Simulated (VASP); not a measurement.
# GaSeF (P4/mmm) in VASP: a series of runs

GaSeF is run at these levels: PBE; tasks: single point, relaxation of cell and atoms.

Everything below comes from runs of VASP 6.6.1. Logs are shortened: lines on timing, memory, paths and dates and some standing lists are left out, and cuts for length are marked.

## 1. The cell of the first run

The structure is tetragonal, space group P4/mmm (No. 123). The conventional cell has a = 3.605 Å, b = 3.605 Å, c = 5.151 Å, α = 90.00°, β = 90.00°, γ = 90.00°. Ga (site symmetry 4/mmm) has 2 Se at 2.58 Å within 3.4 Å. Within 3.4 Å of Se (site symmetry 4/mmm) lie 4 F at 2.55 Å and 2 Ga at 2.58 Å. F (site symmetry 4/mmm) has 4 Se at 2.55 Å within 3.4 Å.

The cell was generated, and may not be a known phase.

## 2. Single point, PBE

Contents of INCAR:

```
PREC     = Accurate       # precision mode
ENCUT    = 600            # plane-wave cutoff, eV
EDIFF    = 1E-6           # SCF threshold, eV
ISMEAR   = 0              # smearing method
SIGMA    = 0.15           # smearing width, eV
LREAL    = False          # projectors in reciprocal space
LASPH    = True           # aspherical terms in the spheres
NELM     = 120            # most SCF steps
ALGO     = Normal         # electronic algorithm
ISIF     = 2              # what is computed and relaxed
LWAVE    = False          # write WAVECAR
LCHARG   = True           # write CHGCAR
GGA      = PE             # functional
LELF     = True           # ELF
LVHAR    = True         
NBANDS   = 20             # bands
GGA_COMPAT= False
```

Contents of KPOINTS:

```
regular mesh
0
Gamma
  4 4 4
```

Contents of POSCAR:

```
GaSeF
1.0
    3.6052890942      0.0000000000      0.0000000000
    0.0000000000      3.6052890942      0.0000000000
    0.0000000000      0.0000000000      5.1510383655
Ga Se F
1 1 1
Direct
    0.5000000000      0.5000000000      0.5000000000
    0.5000000000      0.5000000000      0.0000000000
    0.0000000000      0.0000000000      0.0000000000
```

Potentials or basis: VASP PAW PBE potentials, release 64 (Ga_d, Se, F).

The run is started by

```console
$ cat potpaw_PBE.64/Ga_d/POTCAR potpaw_PBE.64/Se/POTCAR potpaw_PBE.64/F/POTCAR > POTCAR
$ mpirun -np 1 vasp_std > vasp.out
```

OUTCAR:

```text
PREC = Accurate
   ENCUT = 600
   EDIFF = 1E-6
   ISMEAR = 0
   LREAL = False
   LASPH = True
   NELM = 120
   ISIF = 2
   GGA = PE

 ion  position               nearest neighbor table
   1  0.500  0.500  0.500-   2 2.58   2 2.58
   2  0.500  0.500  0.000-   1 2.58   1 2.58
   3  0.000  0.000  0.000-

  LATTYP: Found a simple tetragonal cell.
 ALAT       =     3.6052890942
 C/A-ratio  =     1.4287448887

  Lattice vectors:

 A1 = (   3.6052890942,   0.0000000000,   0.0000000000)
 A2 = (   0.0000000000,   3.6052890942,   0.0000000000)
 A3 = (   0.0000000000,   0.0000000000,   5.1510383655)

Analysis of symmetry for initial positions (statically):
=====================================================================
 Subroutine PRICEL returns:
 Original cell was already a primitive cell.

 Routine SETGRP: Setting up the symmetry group for a
 simple tetragonal supercell.

 Subroutine GETGRP returns: Found 16 space group operations
 (whereof 16 operations were pure point group operations)
 out of a pool of 16 trial point group operations.

The static configuration has the point symmetry D_4h.

Analysis of symmetry for dynamics (positions and initial velocities):
=====================================================================
 Subroutine PRICEL returns:
 Original cell was already a primitive cell.

 Routine SETGRP: Setting up the symmetry group for a
 simple tetragonal supercell.

 Subroutine GETGRP returns: Found 16 space group operations
 (whereof 16 operations were pure point group operations)
 out of a pool of 16 trial point group operations.

The dynamic configuration has the point symmetry D_4h.

 Subroutine INISYM returns: Found 16 space group operations
 (whereof 16 operations are pure point group operations),
 and found     1 'primitive' translations

----------------------------------------------------------------------------------------

                                     Primitive cell

  volume of cell :      66.9538

  direct lattice vectors                    reciprocal lattice vectors
     3.605289094  0.000000000  0.000000000     0.277370267  0.000000000  0.000000000
     0.000000000  3.605289094  0.000000000     0.000000000  0.277370267  0.000000000
     0.000000000  0.000000000  5.151038365     0.000000000  0.000000000  0.194135615

  length of vectors
     3.605289094  3.605289094  5.151038365     0.277370267  0.277370267  0.194135615

  position of ions in fractional coordinates (direct lattice)
     0.500000000  0.500000000  0.500000000
     0.500000000  0.500000000  0.000000000
     0.000000000  0.000000000  0.000000000

  ion indices of the primitive-cell ions
   primitive index   ion index
                 1           1
                 2           2
                 3           3

----------------------------------------------------------------------------------------

 KPOINTS: regular mesh

Automatic generation of k-mesh.
 Grid dimensions read from file:
 generate k-points for:    4    4    4

 Generating k-lattice:

  Cartesian coordinates                     Fractional coordinates (reciprocal lattice)
     0.069342567  0.000000000  0.000000000     0.250000000  0.000000000  0.000000000
     0.000000000  0.069342567  0.000000000     0.000000000  0.250000000  0.000000000
     0.000000000  0.000000000  0.048533904     0.000000000  0.000000000  0.250000000

  Length of vectors
     0.069342567  0.069342567  0.048533904

  Shift w.r.t. Gamma in fractional coordinates (k-lattice)
     0.000000000  0.000000000  0.000000000

 Subroutine IBZKPT returns following result:
 ===========================================

 Found     18 irreducible k-points:

 Following reciprocal coordinates:
            Coordinates               Weight
  0.000000  0.000000  0.000000      1.000000
  0.250000  0.000000  0.000000      4.000000
  0.500000  0.000000  0.000000      2.000000
  0.250000  0.250000  0.000000      4.000000
  0.500000  0.250000  0.000000      4.000000
  0.500000  0.500000  0.000000      1.000000
[... 10 lines left out ...]
  0.500000  0.250000  0.500000      4.000000
  0.500000  0.500000  0.500000      1.000000
   k-points           NKPTS =     18   k-points in BZ     NKDIM =     18   number of bands    NBANDS=     20
   number of dos      NEDOS =    301   number of ions     NIONS =      3
   total plane-waves  NPLWV =  37800
   dimension x,y,z NGX =    30 NGY =   30 NGZ =   42
   dimension x,y,z NGXF=    60 NGYF=   60 NGZF=   84
   ions per type =               1   1   1
   NGX,Y,Z   is equivalent  to a cutoff of  13.83, 13.83, 13.56 a.u.
   NGXF,Y,Z  is equivalent  to a cutoff of  27.67, 27.67, 27.11 a.u.
 SYSTEM =  unknown system
   PREC   = accura    normal or accurate (medium, high low for compatibility)
   ISTART =      0    job   : 0-new  1-cont  2-samecut
   ICHARG =      2    charge: 1-file 2-atom 10-const
   ISPIN  =      1    spin polarized calculation?
   LNONCOLLINEAR =      F non collinear calculations
   LSORBIT =      F    spin-orbit coupling
   LASPH  =      T    aspherical Exc in radial PAW
   ENCUT  =  600.0 eV  44.10 Ry    6.64 a.u.   7.20  7.20 10.29*2*pi/ulx,y,z
   NELM   =    120;   NELMIN=  2; NELMDL= -5     # of ELM steps
   EDIFF  = 0.1E-05   stopping-criterion for ELM
   LREAL  =      F    real-space projection
   EDIFFG = 0.1E-04   stopping-criterion for IOM
   NSW    =      0    number of steps for IOM
   IBRION =     -1    ionic relax: 0-MD 1-quasi-New 2-CG
   NFREE  =      0    steps in history (QN), initial steepest desc. (CG)
   ISIF   =      2    stress and relaxation
   ISYM   =      2    0-nonsym 1-usesym 2-fastsym
   POTIM  = 0.5000    time-step for ionic-motion
   TEBEG  =    0.0;   TEEND  =   0.0 temperature during run
   PSTRESS=    0.0 pullay stress
   NELECT =      26.0000    total number of electrons
   NUPDOWN=      -1.0000    fix difference up-down
   EMIN   =  10.00;   EMAX   =-10.00  energy-range for DOS
   EFERMI =   0.00;   METHOD = LEGACY
   ISMEAR =     0;   SIGMA  =   0.15  broadening in eV -4-tet -1-fermi 0-gaus
   EFERMI_NEDOS =   21; number of points for ismear=-14 and -15
   IALGO  =     38    algorithm
   IMIX   =      4    mixing-type and parameters
     AMIX     =   0.40;   BMIX     =  1.00
     AMIX_MAG =   1.60;   BMIX_MAG =  1.00
  volume/ion in A,a.u.               =      22.32       150.61
  Fermi-wavevector in a.u.,A,eV,Ry     =   1.194376  2.257043 19.409164  1.426533
  Thomas-Fermi vector in A             =   2.330367
   LORBIT       =      0    0 simple, 1 ext, 2 COOP (PROOUT), +10 PAW based schemes
   GGA     = PE    functional components
   LHFCALC =     F    Hartree Fock is set to
   AEXX    =    0.0000 exact exchange contribution
   IVDW    =     0    specifies the selected vdW correction
   LEPSILON=     F    determine dielectric tensor
   LRPA    =     F    only Hartree local field effects (RPA)
 non-spin polarized calculation
 Gauss-broadening in eV      SIGMA  =   0.15
  energy-cutoff  :      600.00
  volume of cell :       66.95
 maximum number of plane-waves:      2254
 NGX is ok and might be reduce to    30
   NGX = 15   NGY = 15   NGZ = 21

 number of electron      25.9999994 magnetization

 Free energy of the ion-electron system (eV)
  ---------------------------------------------------
  ext. energy  EPLUGINS =         0.00000000
  ---------------------------------------------------
  free energy    TOTEN  =        -8.54646750 eV

  energy without entropy =       -8.51596379  energy(sigma->0) =       -8.53121564

 E-fermi :   2.1218     XC(G=0):  -8.9306

 val. band max:        2.0486710471   @ k =   0.5000   0.2500   0.0000
 cond. band min:       2.1494900226   @ k =   0.5000   0.2500   0.5000
 fundamental gap:      0.1008189755
 Fermi energy:         2.1217618991

 k-point     1 :       0.0000    0.0000    0.0000
  band No.  band energies     occupation
      1     -20.3417      2.00000
      2     -13.0277      2.00000
      3     -12.9610      2.00000
      4     -12.9092      2.00000
      5     -12.8468      2.00000
      6     -12.8468      2.00000
[... 12 lines left out ...]
     19      10.5153      0.00000
     20      12.5704      0.00000

 k-point     2 :       0.2500    0.0000    0.0000
  band No.  band energies     occupation
      1     -20.2960      2.00000
      2     -13.0310      2.00000
      3     -12.9448      2.00000
      4     -12.9157      2.00000
      5     -12.8550      2.00000
      6     -12.8461      2.00000
[... 12 lines left out ...]
     19      11.5767      0.00000
     20      12.5658      0.00000

 k-point     3 :       0.5000    0.0000    0.0000
  band No.  band energies     occupation
      1     -20.2493      2.00000
      2     -13.0354      2.00000
      3     -12.9288      2.00000
      4     -12.9221      2.00000
      5     -12.8631      2.00000
      6     -12.8454      2.00000
[... 12 lines left out ...]
     19      11.7179      0.00000
     20      13.6681      0.00000

 k-point     4 :       0.2500    0.2500    0.0000
  band No.  band energies     occupation
      1     -20.2597      2.00000
      2     -13.0238      2.00000
      3     -12.9279      2.00000
      4     -12.9230      2.00000
      5     -12.8544      2.00000
      6     -12.8538      2.00000
[... 12 lines left out ...]
     19      11.4381      0.00000
     20      12.5599      0.00000

 k-point     5 :       0.5000    0.2500    0.0000
  band No.  band energies     occupation
      1     -20.2229      2.00000
      2     -13.0173      2.00000
      3     -12.9303      2.00000
      4     -12.9110      2.00000
      5     -12.8620      2.00000
      6     -12.8532      2.00000
[... 12 lines left out ...]
     19       9.9227      0.00000
     20      12.6685      0.00000
[... 215 lines left out ...]
      6     -12.8473      2.00000
[... 12 lines left out ...]
     19      11.8381      0.00000
     20      12.1359      0.00000

 k-point    16 :       0.2500    0.2500    0.5000
  band No.  band energies     occupation
      1     -20.2589      2.00000
      2     -12.9278      2.00000
      3     -12.9231      2.00000
      4     -12.9038      2.00000
      5     -12.8564      2.00000
      6     -12.8563      2.00000
[... 12 lines left out ...]
     19      12.0203      0.00000
     20      12.5251      0.00000

 k-point    17 :       0.5000    0.2500    0.5000
  band No.  band energies     occupation
      1     -20.2225      2.00000
      2     -12.9304      2.00000
      3     -12.9149      2.00000
      4     -12.8945      2.00000
      5     -12.8645      2.00000
      6     -12.8559      2.00000
[... 12 lines left out ...]
     19      11.7045      0.00000
     20      13.3647      0.00000

 k-point    18 :       0.5000    0.5000    0.5000
  band No.  band energies     occupation
      1     -20.1959      2.00000
      2     -12.9388      2.00000
      3     -12.8935      2.00000
      4     -12.8933      2.00000
      5     -12.8641      2.00000
      6     -12.8641      2.00000
[... 12 lines left out ...]
     19      11.5386      0.00000
     20      13.3335      0.00000

------------------------ aborting loop because EDIFF is reached ----------------------------------------

  FORCE on cell =-STRESS in cart. coord.  units (eV):
  Direction    XX          YY          ZZ          XY          YZ          ZX
  --------------------------------------------------------------------------------------
  -------------------------------------------------------------------------------------
  Total       -0.0858356     -0.0858356      0.1073616      0.0000000     -0.0000000      0.0000000
  in kB       -2.0540122     -2.0540122      2.5691202      0.0000000     -0.0000000      0.0000000
  external PRESSURE =      -0.5129680 kB  Pullay stress =       0.0000000 kB

 VOLUME and BASIS-vectors are now :
 -----------------------------------------------------------------------------
  energy-cutoff  :      600.00
  volume of cell :       66.95
      direct lattice vectors                 reciprocal lattice vectors
     3.605289094  0.000000000  0.000000000     0.277370267  0.000000000  0.000000000
     0.000000000  3.605289094  0.000000000     0.000000000  0.277370267  0.000000000
     0.000000000  0.000000000  5.151038365     0.000000000  0.000000000  0.194135615

 POSITION                                       TOTAL-FORCE (eV/Angst)
 -----------------------------------------------------------------------------------
      1.80264      1.80264      2.57552         0.000000      0.000000      0.000000
      1.80264      1.80264      0.00000         0.000000      0.000000      0.000000
      0.00000      0.00000      0.00000         0.000000      0.000000      0.000000
 -----------------------------------------------------------------------------------
    total drift:                                0.000000      0.000000      0.000000

  FREE ENERGIE OF THE ION-ELECTRON SYSTEM (eV)
  ---------------------------------------------------
  free  energy   TOTEN  =        -8.5464674951 eV

  energy  without entropy=       -8.5159637852  energy(sigma->0) =       -8.53121564
```

Wall time 35 s (1 thread of Intel Xeon 8481C, shared host); peak memory 0.2 GiB.

What came out:

```
Free energy            : -8.5465 eV
Pressure               : -0.1 GPa
Band gap on the k mesh : zero (bands 13 and 14 overlap by 1.38 eV)
```

Stress tensor (GPa, compression positive):
```
-0.21  0.00  0.00
 0.00 -0.21  0.00
 0.00  0.00  0.26
```

Caveat: the k points lie up to 0.44 Å⁻¹ apart, too coarse for converged energies and pressures of a metal.

## 3. Relaxation of cell and atoms, PBE

This run uses another cell than the first one, of 19.41 Å³/atom.

Contents of INCAR:

```
SYSTEM = GaSeF
PREC = Accurate ; ENCUT = 600
EDIFF = 1E-7 ; ISMEAR = 0
SIGMA = 0.15 ; LREAL = .False.
LASPH = .True. ; NELM = 120
ALGO = Normal ; ISIF = 3
LWAVE = .False. ; LCHARG = .False.
GGA = PE ; IBRION = 2
NSW = 36 ; EDIFFG = -0.08
GGA_COMPAT = .False. ; NELMIN = 4
```

Contents of KPOINTS:

```
Automatic mesh
0
Gamma
  4 4 3
  0 0 0
```

Contents of POSCAR:

```
GaSeF
1.0
    3.4383227600      0.0000000000      0.0000000000
    0.0000000000      3.4383227600      0.0000000000
    0.0000000000      0.0000000000      4.9253983700
Ga Se F
1 1 1
Direct
    0.0000000000      0.0000000000      0.0000000000
    0.0000000000      0.0000000000      0.5000000000
    0.5000000000      0.5000000000      0.5000000000
```

Potentials or basis: VASP PAW PBE potentials, release 64 (Ga_d, Se, F).

The run is started by

```console
$ cat potpaw_PBE.64/Ga_d/POTCAR potpaw_PBE.64/Se/POTCAR potpaw_PBE.64/F/POTCAR > POTCAR
$ mpirun -np 1 vasp_std > vasp.out
```

Wall time 59 s (1 thread of Intel Xeon 8481C, shared host); peak memory 0.19 GiB.

Results (log left out):

```
Free energy                           : -8.5075 eV
Relaxed volume                        : 22.01 Å³/atom
Relaxed cell                          : a = 3.379 Å, b = 3.379 Å, c = 5.783 Å, α = 90.00°, β = 90.00°, γ = 90.00°
Space group after relaxing (to 0.1 Å) : P4/mmm (No. 123)
Energy gained by relaxing             : 126.1 meV/atom
Ionic steps                           : 7
Pressure after relaxing               : -0.4 GPa
Band gap on the k mesh                : zero (bands 13 and 14 overlap by 2.20 eV)
```

Stress tensor (GPa, compression positive):
```
-0.33  0.00  0.00
 0.00 -0.33  0.00
 0.00  0.00 -0.58
```

The path:
| step | energy change (eV) | largest force (eV/Å) | pressure (GPa) | volume (Å³) |
| --- | --- | --- | --- | --- |
| 1 | 0.0000 | 0.0000 | 5.71 | 58.23 |
| 2 | -0.2600 | 0.0000 | 1.22 | 64.17 |
| 3 | -0.3226 | 0.0000 | -1.89 | 69.70 |
| 4 | -0.3242 | 0.0000 | -1.54 | 68.98 |
| 5 | -0.3644 | 0.0000 | -1.06 | 67.41 |
| 6 | -0.3782 | 0.0000 | -0.37 | 65.96 |
| 7 | -0.3782 | 0.0000 | -0.41 | 66.02 |

Final structure:
```xyz
3
Lattice="3.3788 0.0000 0.0000 0.0000 3.3788 0.0000 0.0000 0.0000 5.7833" Properties=species:S:1:pos:R:3 pbc="T T T"
Ga    0.0000    0.0000    0.0000
Se    0.0000    0.0000    2.8916
F     1.6894    1.6894    2.8916
```

Levels at points of the mesh, in eV from the Fermi level:
```csv
k point,band 11,band 12,band 13,band 14,band 15,band 16
"(0.00, 0.00, 0.00)",-5.73,-2.42,1.59,1.59,5.53,6.24
"(0.50, 0.00, 0.00)",-3.85,-3.17,-2.91,-0.17,0.10,5.79
"(0.50, 0.50, 0.00)",-2.43,-2.36,0.16,0.16,1.82,1.82
```

Caveat: the k points lie up to 0.46 Å⁻¹ apart in the final cell, too coarse for converged energies and pressures of a metal; a cell axis changed by over 15 % at a fixed basis, so the end point is rough.

The gap in the log of VASP goes by the Fermi energy; the results here count the filled bands.